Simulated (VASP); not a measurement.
Wanted: the native input for a VASP 6.6.1 run.

```yaml
Task: single point
Functional: PBE
Potentials_or_basis: VASP PAW PBE potentials, release 64 (Ga_d, Sb)
Cutoff: 500 eV
k_mesh: 16 × 16 × 16
Occupations: gaussian, width 0.15 eV
Spin: no spin polarisation
Dipole_correction: no
Further_INCAR_settings: ALGO = Normal; EDIFF = 1e-06; NBANDS = 16
```

The structure of GaSb lies in POSCAR:

```
GaSb
1.0
    0.0000000000      3.1069206316      3.1069206316
    3.1069206316      0.0000000000      3.1069206316
    3.1069206316      3.1069206316      0.0000000000
Ga Sb
1 1
Direct
    0.0000000000      0.0000000000      0.0000000000
    0.7258603425      0.7741396575      0.7741396575
```

This cell differs from its parent crystal: all Sb atoms moved +0.150 Å, as atom 2 along Cartesian [1 0 0].

One way to write it, as run:

INCAR

```
ALGO     = Normal         # electronic algorithm
EDIFF    = 1E-6           # SCF threshold, eV
ENCUT    = 500            # plane-wave cutoff, eV
GGA      = PE             # functional
GGA_COMPAT= False        
ISIF     = 2              # what is computed and relaxed
ISMEAR   = 0              # smearing method
LASPH    = True           # aspherical terms in the spheres
LCHARG   = False          # write CHGCAR
LREAL    = False          # projectors in reciprocal space
LWAVE    = False          # write WAVECAR
NBANDS   = 16             # bands
NELM     = 120            # most SCF steps
PREC     = Accurate       # precision mode
SIGMA    = 0.15           # smearing width, eV
```

KPOINTS

```
k-points
0
Gamma
  16 16 16
```

Potentials or basis: VASP PAW PBE potentials, release 64 (Ga_d, Sb).

Launch:

```bash
$ cat potpaw_PBE.64/Ga_d/POTCAR potpaw_PBE.64/Sb/POTCAR > POTCAR
$ mpirun -np 1 vasp_std > vasp.out
```

It gave:

```json
{"Pressure": "0.5 GPa", "Largest force": "1.065 eV/Å", "Band gap on the k mesh": "zero (bands 9 and 10 overlap by 0.21 eV)"}
```

Caveat: the cell differs from its parent crystal (all Sb atoms moved +0.150 Å, as atom 2 along Cartesian [1 0 0]); semilocal functionals underestimate gaps, and a narrow one can read as zero; spin-orbit coupling is left out, which moves the levels of the heavy elements; forces of over 1 eV/Å act on the atoms, so gaps and moduli don't describe the material at rest.

Run time: 7.2 min on 1 thread of Oxide Virtual Turin-like Processor (shared host), peak memory 0.63 GiB.
